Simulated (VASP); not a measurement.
Here is a VASP 6.6.1 calculation.

The input INCAR:

```
SYSTEM = Be4InN
PREC = Accurate ; ENCUT = 600
EDIFF = 1E-6 ; ISMEAR = 0
SIGMA = 0.1 ; LREAL = .False.
LASPH = .True. ; NELM = 120
ALGO = Normal ; ISIF = 2
LWAVE = .False. ; LCHARG = .False.
GGA = PE ; NBANDS = 22
GGA_COMPAT = .False.
```

KPOINTS

```
regular mesh
0
Gamma
  6 6 4
  0 0 0
```

File POSCAR:

```
Be4InN
1.0
    2.9677733310      0.0000000000      0.0000000000
    0.0000000000      2.9677733310      0.0000000000
    0.0000000000      0.0000000000      7.7218295670
Be In N
4 1 1
Direct
    0.5000000000      0.0000000000      0.6540316358
    0.0000000000      0.5000000000      0.3459683642
    0.5000000000      0.0000000000      0.3459683642
    0.0000000000      0.5000000000      0.6540316358
    0.0000000000      0.0000000000      0.0000000000
    0.5000000000      0.5000000000      0.5000000000
```

Potentials or basis: VASP PAW PBE potentials, release 64 (Be, In_d, N).

Launch:

```bash
$ cat potpaw_PBE.64/Be/POTCAR potpaw_PBE.64/In_d/POTCAR potpaw_PBE.64/N/POTCAR > POTCAR
$ mpirun -np 1 vasp_std > vasp.out
```

**Question.** Predict the band gap on the k mesh.

**Answer.** Zero (bands 13 and 14 overlap by 3.08 eV).

**Question.** What does it give for the largest force?

**Answer.** 0.011 eV/Å.

Forces in eV/Å, atoms in the order of the input:
```
Be   0.000  0.000  0.011
Be   0.000  0.000 -0.011
Be   0.000  0.000 -0.011
Be   0.000  0.000  0.011
In   0.000  0.000  0.000
N    0.000  0.000  0.000
```

Caveat: spin-orbit coupling is left out, which moves the levels of the heavy elements.

Run time: the PBE single point behind this (6 atoms in its input) needed 50 s of wall time on one MPI rank of Intel Xeon 8481C. The host was shared, so the time is rough.
